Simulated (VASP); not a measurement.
# Ge (I4_1/amd) in VASP: single point with r2SCAN

Aim: the single point of Ge with r2SCAN.

Program: VASP 6.6.1. These are calculated values, not measurements. Logs are shortened: lines on timing, memory, paths and dates and some standing lists are left out, and cuts for length are marked.

## (1) The cell of the first run

The structure is tetragonal, space group I4_1/amd (No. 141). Conventional cell: a = 4.013 Å, b = 4.013 Å, c = 5.666 Å, α = 90.00°, β = 90.00°, γ = 90.00°. Within 3.2 Å of Ge (site symmetry -4m2) lie 4 Ge at 2.46 Å.

## (2) Single point, r2SCAN

Input file POSCAR:

```
Ge
1.0
    2.8377960000      2.8377960000      0.0000000000
   -2.8377960000      2.8377960000      0.0000000000
    0.0000000000      0.0000000000      5.6660560000
Ge
4
Direct
    0.0000000000      0.0000000000      0.0000000000
    0.5000000000      0.0000000000      0.2500000000
    0.0000000000      0.5000000000      0.7500000000
    0.5000000000      0.5000000000      0.5000000000
```

Input file INCAR.step1:

```
SYSTEM = Ge
  PREC = Accurate
  ENCUT = 450
  ISMEAR = -1
  SIGMA = 0.05
  LREAL = .False.
  LASPH = .True.
  NELM = 120
  NBANDS = 36
  GGA = PE
  ALGO = Normal
  EDIFF = 1E-5
  LWAVE = .True.
  LCHARG = .False.
  GGA_COMPAT = .False.
```

Input file INCAR.step2:

```
SYSTEM = Ge
  PREC = Accurate
  ENCUT = 450
  EDIFF = 1E-6
  ISMEAR = -1
  SIGMA = 0.05
  LREAL = .False.
  LASPH = .True.
  NELM = 120
  ALGO = Normal
  ISIF = 2
  LWAVE = .False.
  LCHARG = .False.
  METAGGA = R2SCAN
  LMIXTAU = .True.
  NBANDS = 36
  ISTART = 1
  GGA_COMPAT = .False.
```

Input file KPOINTS:

```
regular mesh
0
Gamma
  4 4 2
  0 0 0
```

Potentials or basis: VASP PAW PBE potentials, release 64 (Ge_d).

The run is started by

```bash
$ cat potpaw_PBE.64/Ge_d/POTCAR > POTCAR
$ cp INCAR.step1 INCAR
$ mpirun -np 1 vasp_std > vasp.out
$ cp INCAR.step2 INCAR
$ mpirun -np 1 vasp_std > vasp.out
```

OUTCAR:

```text
SYSTEM = Ge
   PREC = Accurate
   ENCUT = 450
   EDIFF = 1E-6
   ISMEAR = -1
   LREAL = .False.
   LASPH = .True.
   NELM = 120
   ISIF = 2
   METAGGA = R2SCAN
   ISTART = 1

 ion  position               nearest neighbor table
   1  0.000  0.000  0.000-   2 2.46   3 2.46   3 2.46   2 2.46
   2  0.500  0.000  0.250-   1 2.46   4 2.46   4 2.46   1 2.46
   3  0.000  0.500  0.750-   1 2.46   4 2.46   1 2.46   4 2.46
   4  0.500  0.500  0.500-   2 2.46   3 2.46   2 2.46   3 2.46

  LATTYP: Found a simple tetragonal cell.
 ALAT       =     4.0132495904
 C/A-ratio  =     1.4118374331

  Lattice vectors:

 A1 = (   2.8377960000,   2.8377960000,   0.0000000000)
 A2 = (  -2.8377960000,   2.8377960000,   0.0000000000)
 A3 = (   0.0000000000,   0.0000000000,   5.6660560000)

Analysis of symmetry for initial positions (statically):
=====================================================================
 Subroutine PRICEL returns following result:

  LATTYP: Found a body centered tetragonal cell.
 ALAT       =     4.0132495904
 C/A-ratio  =     1.4118374331

  Lattice vectors:

 A1 = (   0.0000000000,  -2.8377960000,  -2.8330280000)
 A2 = (   0.0000000000,   2.8377960000,  -2.8330280000)
 A3 = (   2.8377960000,   0.0000000000,   2.8330280000)

   2 primitive cells build up your supercell.

 Routine SETGRP: Setting up the symmetry group for a
 simple tetragonal supercell.

 Subroutine GETGRP returns: Found 16 space group operations
 (whereof  8 operations were pure point group operations)
 out of a pool of 16 trial point group operations.

The static configuration has the point symmetry D_2d.
 The point group associated with its full space group is D_4h.

Analysis of symmetry for dynamics (positions and initial velocities):
=====================================================================
 Subroutine PRICEL returns following result:

  LATTYP: Found a body centered tetragonal cell.
 ALAT       =     4.0132495904
 C/A-ratio  =     1.4118374331

  Lattice vectors:

 A1 = (   0.0000000000,  -2.8377960000,  -2.8330280000)
 A2 = (   0.0000000000,   2.8377960000,  -2.8330280000)
 A3 = (   2.8377960000,   0.0000000000,   2.8330280000)

   2 primitive cells build up your supercell.

 Routine SETGRP: Setting up the symmetry group for a
 simple tetragonal supercell.

 Subroutine GETGRP returns: Found 16 space group operations
 (whereof  8 operations were pure point group operations)
 out of a pool of 16 trial point group operations.

The dynamic configuration has the point symmetry D_2d.
 The point group associated with its full space group is D_4h.

 Subroutine INISYM returns: Found 16 space group operations
 (whereof  8 operations are pure point group operations),
 and found     2 'primitive' translations

----------------------------------------------------------------------------------------

                                     Primitive cell

  volume of cell :      45.6292

  direct lattice vectors                    reciprocal lattice vectors
     0.000000000 -2.837796000 -2.833028000     0.176193074 -0.176193074 -0.176489608
     0.000000000  2.837796000 -2.833028000     0.176193074  0.176193074 -0.176489608
     2.837796000  0.000000000  2.833028000     0.352386148  0.000000000  0.000000000

  length of vectors
     4.009879523  4.009879523  4.009879523     0.305346656  0.305346656  0.352386148

  position of ions in fractional coordinates (direct lattice)
     0.000000000  0.000000000  0.000000000
     0.750000000  0.250000000  0.500000000

  ion indices of the primitive-cell ions
   primitive index   ion index
                 1           1
                 2           2

----------------------------------------------------------------------------------------

 KPOINTS: regular mesh

Automatic generation of k-mesh.
 Grid dimensions read from file:
 generate k-points for:    4    4    2

 Generating k-lattice:

  Cartesian coordinates                     Fractional coordinates (reciprocal lattice)
     0.044048268  0.044048268  0.000000000     0.250000000  0.000000000  0.000000000
    -0.044048268  0.044048268  0.000000000     0.000000000  0.250000000  0.000000000
     0.000000000  0.000000000  0.088244804     0.000000000  0.000000000  0.500000000

  Length of vectors
     0.062293659  0.062293659  0.088244804

  Shift w.r.t. Gamma in fractional coordinates (k-lattice)
     0.000000000  0.000000000  0.000000000

 Subroutine IBZKPT returns following result:
 ===========================================

 Found     12 irreducible k-points:

 Following reciprocal coordinates:
            Coordinates               Weight
  0.000000  0.000000  0.000000      1.000000
  0.250000  0.000000  0.000000      4.000000
  0.500000  0.000000  0.000000      2.000000
  0.250000  0.250000  0.000000      4.000000
  0.500000  0.250000  0.000000      4.000000
  0.500000  0.500000  0.000000      1.000000
  0.000000  0.000000  0.500000      1.000000
  0.250000  0.000000  0.500000      4.000000
  0.500000  0.000000  0.500000      2.000000
  0.250000  0.250000  0.500000      4.000000
  0.500000  0.250000  0.500000      4.000000
  0.500000  0.500000  0.500000      1.000000
   k-points           NKPTS =     12   k-points in BZ     NKDIM =     12   number of bands    NBANDS=     36
   number of dos      NEDOS =    301   number of ions     NIONS =      4
   total plane-waves  NPLWV =  31360
   dimension x,y,z NGX =    28 NGY =   28 NGZ =   40
   dimension x,y,z NGXF=    56 NGYF=   56 NGZF=   80
   ions per type =               4
   NGX,Y,Z   is equivalent  to a cutoff of  11.60, 11.60, 11.74 a.u.
   NGXF,Y,Z  is equivalent  to a cutoff of  23.20, 23.20, 23.47 a.u.
 SYSTEM =  Ge
   PREC   = accura    normal or accurate (medium, high low for compatibility)
   ISTART =      1    job   : 0-new  1-cont  2-samecut
   ICHARG =      0    charge: 1-file 2-atom 10-const
   ISPIN  =      1    spin polarized calculation?
   LNONCOLLINEAR =      F non collinear calculations
   LSORBIT =      F    spin-orbit coupling
   LASPH  =      T    aspherical Exc in radial PAW
   ENCUT  =  450.0 eV  33.07 Ry    5.75 a.u.   6.94  6.94  9.80*2*pi/ulx,y,z
   NELM   =    120;   NELMIN=  2; NELMDL=  0     # of ELM steps
   EDIFF  = 0.1E-05   stopping-criterion for ELM
   LREAL  =      F    real-space projection
   EDIFFG = 0.1E-04   stopping-criterion for IOM
   NSW    =      0    number of steps for IOM
   IBRION =     -1    ionic relax: 0-MD 1-quasi-New 2-CG
   NFREE  =      0    steps in history (QN), initial steepest desc. (CG)
   ISIF   =      2    stress and relaxation
   ISYM   =      2    0-nonsym 1-usesym 2-fastsym
   POTIM  = 0.5000    time-step for ionic-motion
   TEBEG  =    0.0;   TEEND  =   0.0 temperature during run
   PSTRESS=    0.0 pullay stress
   NELECT =      56.0000    total number of electrons
   NUPDOWN=      -1.0000    fix difference up-down
   EMIN   =  10.00;   EMAX   =-10.00  energy-range for DOS
   EFERMI =   0.00;   METHOD = LEGACY
   ISMEAR =    -1;   SIGMA  =   0.05  broadening in eV -4-tet -1-fermi 0-gaus
   EFERMI_NEDOS =   21; number of points for ismear=-14 and -15
   IALGO  =     38    algorithm
   IMIX   =      4    mixing-type and parameters
     AMIX     =   0.40;   BMIX     =  1.00
     AMIX_MAG =   1.60;   BMIX_MAG =  1.00
  volume/ion in A,a.u.               =      22.81       153.96
  Fermi-wavevector in a.u.,A,eV,Ry     =   1.391169  2.628927 26.332037  1.935350
  Thomas-Fermi vector in A             =   2.515034
   LORBIT       =      0    0 simple, 1 ext, 2 COOP (PROOUT), +10 PAW based schemes
   METAGGA = R2SCAN    functional components
   LHFCALC =     F    Hartree Fock is set to
   AEXX    =    0.0000 exact exchange contribution
   IVDW    =     0    specifies the selected vdW correction
   LEPSILON=     F    determine dielectric tensor
   LRPA    =     F    only Hartree local field effects (RPA)
 non-spin polarized calculation
  energy-cutoff  :      450.00
  volume of cell :       91.26
 maximum number of plane-waves:      1990
 NGX is ok and might be reduce to    28
   NGX = 13   NGY = 13   NGZ = 19

 number of electron      55.9999869 magnetization

 Free energy of the ion-electron system (eV)
  ---------------------------------------------------
  ext. energy  EPLUGINS =         0.00000000
  ---------------------------------------------------
  free energy    TOTEN  =       -55.27733649 eV

  energy without entropy =      -55.27496021  energy(sigma->0) =      -55.27614835

 E-fermi :   4.9188     XC(G=0): -10.7698

 val. band max:        4.7525011105   @ k =   0.0000   0.0000   0.0000
 cond. band min:       5.0706782379   @ k =   0.0000   0.0000   0.0000
 fundamental gap:      0.3181771274
 Fermi energy:         4.9187986599

 k-point     1 :       0.0000    0.0000    0.0000
  band No.  band energies     occupation
      1     -20.7791      2.00000
      2     -20.7791      2.00000
      3     -20.7448      2.00000
      4     -20.7448      2.00000
      5     -20.7366      2.00000
      6     -20.7093      2.00000
[... 28 lines left out ...]
     35      11.7671      0.00000
     36      14.6274      0.00000

 k-point     2 :       0.2500    0.0000    0.0000
  band No.  band energies     occupation
      1     -20.7948      2.00000
      2     -20.7801      2.00000
      3     -20.7633      2.00000
      4     -20.7503      2.00000
      5     -20.7380      2.00000
      6     -20.6894      2.00000
[... 28 lines left out ...]
     35      12.4014      0.00000
     36      12.5167      0.00000

 k-point     3 :       0.5000    0.0000    0.0000
  band No.  band energies     occupation
      1     -20.7821      2.00000
      2     -20.7821      2.00000
      3     -20.7777      2.00000
      4     -20.7777      2.00000
      5     -20.6968      2.00000
      6     -20.6968      2.00000
[... 28 lines left out ...]
     35      10.4277      0.00000
     36      10.4277      0.00000

 k-point     4 :       0.2500    0.2500    0.0000
  band No.  band energies     occupation
      1     -20.7915      2.00000
      2     -20.7915      2.00000
      3     -20.7620      2.00000
      4     -20.7572      2.00000
      5     -20.7498      2.00000
      6     -20.6714      2.00000
[... 28 lines left out ...]
     35      10.8807      0.00000
     36      10.9053      0.00000

 k-point     5 :       0.5000    0.2500    0.0000
  band No.  band energies     occupation
      1     -20.7808      2.00000
      2     -20.7808      2.00000
      3     -20.7791      2.00000
      4     -20.7791      2.00000
      5     -20.7055      2.00000
      6     -20.7055      2.00000
[... 28 lines left out ...]
     35      13.1140      0.00000
     36      13.1140      0.00000

 k-point     6 :       0.5000    0.5000    0.0000
  band No.  band energies     occupation
      1     -20.7754      2.00000
      2     -20.7754      2.00000
      3     -20.7754      2.00000
      4     -20.7754      2.00000
      5     -20.6902      2.00000
      6     -20.6902      2.00000
[... 28 lines left out ...]
     35      14.7765      0.00000
     36      14.7765      0.00000

 k-point     7 :       0.0000    0.0000    0.5000
  band No.  band energies     occupation
      1     -20.7634      2.00000
      2     -20.7634      2.00000
      3     -20.7634      2.00000
      4     -20.7634      2.00000
      5     -20.7469      2.00000
      6     -20.7469      2.00000
[... 28 lines left out ...]
     35      10.8930      0.00000
     36      10.8930      0.00000

 k-point     8 :       0.2500    0.0000    0.5000
  band No.  band energies     occupation
      1     -20.7751      2.00000
      2     -20.7751      2.00000
      3     -20.7667      2.00000
      4     -20.7667      2.00000
      5     -20.7228      2.00000
      6     -20.7228      2.00000
[... 28 lines left out ...]
     35      10.7409      0.00000
     36      10.7409      0.00000

 k-point     9 :       0.5000    0.0000    0.5000
  band No.  band energies     occupation
      1     -20.7695      2.00000
      2     -20.7695      2.00000
      3     -20.7649      2.00000
      4     -20.7649      2.00000
      5     -20.7242      2.00000
      6     -20.7242      2.00000
[... 28 lines left out ...]
     35      12.3766      0.00000
     36      12.3766      0.00000

 k-point    10 :       0.2500    0.2500    0.5000
  band No.  band energies     occupation
      1     -20.7847      2.00000
      2     -20.7847      2.00000
      3     -20.7754      2.00000
      4     -20.7754      2.00000
      5     -20.6979      2.00000
      6     -20.6979      2.00000
[... 28 lines left out ...]
     35      10.4245      0.00000
     36      10.4245      0.00000

 k-point    11 :       0.5000    0.2500    0.5000
  band No.  band energies     occupation
      1     -20.7891      2.00000
      2     -20.7891      2.00000
      3     -20.7748      2.00000
      4     -20.7748      2.00000
      5     -20.6957      2.00000
      6     -20.6957      2.00000
[... 28 lines left out ...]
     35      12.1222      0.00000
     36      12.1222      0.00000

 k-point    12 :       0.5000    0.5000    0.5000
  band No.  band energies     occupation
      1     -20.7897      2.00000
      2     -20.7897      2.00000
      3     -20.7897      2.00000
      4     -20.7897      2.00000
      5     -20.6501      2.00000
      6     -20.6501      2.00000
[... 28 lines left out ...]
     35       9.7993      0.00000
     36       9.7993      0.00000

------------------------ aborting loop because EDIFF is reached ----------------------------------------

  FORCE on cell =-STRESS in cart. coord.  units (eV):
  Direction    XX          YY          ZZ          XY          YZ          ZX
  --------------------------------------------------------------------------------------
  -------------------------------------------------------------------------------------
  Total        0.1998492      0.1998492     -0.7288436      0.0000000      0.0000000     -0.0000000
  in kB        3.5086487      3.5086487    -12.7959261      0.0000000      0.0000000     -0.0000000
  external PRESSURE =      -1.9262095 kB  Pullay stress =       0.0000000 kB

 VOLUME and BASIS-vectors are now :
 -----------------------------------------------------------------------------
  energy-cutoff  :      450.00
  volume of cell :       91.26
      direct lattice vectors                 reciprocal lattice vectors
     2.837796000  2.837796000  0.000000000     0.176193074  0.176193074  0.000000000
    -2.837796000  2.837796000  0.000000000    -0.176193074  0.176193074  0.000000000
     0.000000000  0.000000000  5.666056000     0.000000000  0.000000000  0.176489608

 POSITION                                       TOTAL-FORCE (eV/Angst)
 -----------------------------------------------------------------------------------
      0.00000      0.00000      0.00000        -0.000000     -0.000000     -0.000000
      1.41890      1.41890      1.41651        -0.000000     -0.000000     -0.000000
     -1.41890      1.41890      4.24954         0.000000      0.000000      0.000000
      0.00000      2.83780      2.83303         0.000000      0.000000     -0.000000
 -----------------------------------------------------------------------------------
    total drift:                               -0.000000      0.000000      0.000000

  FREE ENERGIE OF THE ION-ELECTRON SYSTEM (eV)
  ---------------------------------------------------
  free  energy   TOTEN  =       -55.2773364948 eV

  energy  without entropy=      -55.2749602120  energy(sigma->0) =      -55.27614835
```

Wall time 1.7 min (1 thread of Intel Xeon 8481C, shared host); peak memory 0.18 GiB.

Results:

```
Free energy            : -55.2773 eV
Pressure               : -0.2 GPa
Band gap on the k mesh : 0.32 eV
```

Stress tensor (GPa, compression positive):
```
 0.35  0.00  0.00
 0.00  0.35  0.00
 0.00  0.00 -1.28
```

Levels at points of the mesh, in eV from the valence-band top:
```csv
k point,band 26,band 27,band 28,band 29,band 30,band 31
"(0.00, 0.00, 0.00)",-0.02,-0.02,0.00,0.32,0.96,0.96
"(0.50, 0.00, 0.00)",-3.98,-1.60,-1.60,2.19,2.19,5.04
"(0.50, 0.50, 0.00)",-3.21,-3.21,-3.21,0.97,0.97,0.97
"(0.00, 0.00, 0.50)",-2.14,-2.14,-2.14,1.20,1.20,3.02
"(0.50, 0.00, 0.50)",-1.50,-1.48,-1.48,0.40,0.40,3.97
"(0.50, 0.50, 0.50)",-4.03,-4.03,-4.03,4.65,4.65,4.65
```

Caveat: the k points lie up to 0.55 Å⁻¹ apart; the PAW data sets were made with another functional, which shifts forces and pressure a little.
